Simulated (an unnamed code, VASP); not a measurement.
## LaC2: VASP beside the unnamed code

The input INCAR:

```
ALGO = Normal
EDIFF = 1E-7
EDIFFG = -0.01
ENCUT = 600
GGA = PS
IBRION = 2
ISIF = 3
ISMEAR = 0
LASPH = True
LCHARG = False
LREAL = False
LWAVE = False
NELM = 80
NSW = 80
PREC = Accurate
SIGMA = 0.05
```

The input KPOINTS:

```
k-points
0
Gamma
  12 12 12
```

The input POSCAR:

```
LaC2
1.0
   -1.9983089852      1.9983089852      3.2774322175
    1.9983089852     -1.9983089852      3.2774322175
    1.9983089852      1.9983089852     -3.2774322175
La C
1 2
Direct
    0.0000000000      0.0000000000      0.0000000000
    0.4060000000      0.4060000000      0.0000000000
    0.5940000000      0.5940000000      0.0000000000
```

Input for the unnamed code:

```yaml
crystal:
  lattice:
    - [-1.9983089852, 1.9983089852, 3.2774322175]
    - [1.9983089852, -1.9983089852, 3.2774322175]
    - [1.9983089852, 1.9983089852, -3.2774322175]
  atoms:
    - { symbol: La, position: [0.0, 0.0, 0.0] }
    - { symbol: C, position: [0.406, 0.406, 0.0] }
    - { symbol: C, position: [0.594, 0.594, 0.0] }
basis:
  ecutwfc: 420
  ecutrho_ratio: 4
kpoints:
  mp_grid: { grid: [12, 12, 12] }
hamiltonian:
  xc: pbesol
scf:
  occupations: { method: gaussian, width: 0.05 }
output:
  forces: true
  stress: true
  eigenvalues: true
relax:
  f_tol: 0.01
  max_steps: 60
  cell: { stress_tol: 0.04 }
```

Alike in both runs: task relaxation of cell and atoms; functional PBEsol; k mesh 12 × 12 × 12; occupations gaussian, width 0.05 eV; no spin polarisation.

```csv
,VASP,unnamed code
version,VASP 6.6.1,unnamed code
potentials or method,"VASP PAW PBE potentials, release 64 (La, C)","scalar-relativistic, plane waves, PAW"
plane-wave cutoff (eV),600,420
valence electrons in the cell,19,19
```

The unnamed code gave:

- gap on the k mesh at the Fermi level, each at its own relaxed structure (eV): none
- relaxed volume (Å³/atom): 16.48
- relaxed length of the cell vector where the two differ most in proportion (Å): 4.269

Q: Which values does VASP return?

A: gap on the k mesh at the Fermi level, each at its own relaxed structure (eV): none; relaxed volume (Å³/atom): 16.45; relaxed length of the cell vector where the two differ most in proportion (Å): 4.267.

VASP's potentials were made for PBE, not for PBEsol. A gap of «none» marks a metal or a gap that the smearing closes.

Spin-orbit coupling is off throughout.

Cost of the runs:

- unnamed code: 17 s of wall time on 4 threads of an AMD EPYC 7R43 (Zen 3), started by `dft run input.yaml --threads 4 --pin off --max-ram 8192MiB --backend cpu --events-out ev --progress --plain --runs-dir out`.

Each time is that of a single run on a shared host, so it is rough. The unnamed code's time covers its whole relaxation, of 8 steps. The unnamed code was a development build.
